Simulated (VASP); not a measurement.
Runs of VASP 6.6.1 on O2H2. The cell holds a molecule in a box, 4 atoms: a = 12.922 Å, b = 13.422 Å, c = 13.922 Å, α = 90.00°, β = 90.00°, γ = 90.00°. 

```csv
level,potentials or basis,cutoff (eV),grid for exact exchange (PRECFOCK),share of exact exchange,screening parameter,gap on the mesh (eV),largest force (eV/Å)
r2SCAN,"VASP PAW PBE potentials, release 64 (O, H)",580,-,-,-,5.77,0.31
HSE06+D3(BJ),"VASP PAW PBE potentials, release 64 (O, H)",520,Normal,0.25,0.2079 1/Å,(a),0.87
LDA,"VASP PAW LDA potentials, release 64 (O, H)",520,-,-,-,(b),0.68
PBE,"VASP PAW PBE potentials, release 64 (O, H)",520,-,-,-,4.92,0.19
revPBE+D3(BJ),"VASP PAW PBE potentials, release 64 (O, H)",520,-,-,-,4.95,0.38
```

Alike in all rows: task single point; no spin polarisation; cell as given; k mesh 1 × 1 × 1; smearing gaussian 0.005 eV.

Estimate the missing entries.

(a) 7.35; (b) 4.82.

Caveats: the PAW data sets were made with another functional, which shifts forces and pressure a little (at least some runs).

Cost: 5 timed runs behind this (inputs of 4 atoms) needed 1.8 to 20 min of wall time each (median 6.8 min), on one MPI rank of various AMD EPYC and Intel Xeon processors. Of these: LDA single point, 1.8 min; r2SCAN single point, 20 min. This isn't a like-for-like benchmark. The hosts were shared with other jobs, which can slow a run.
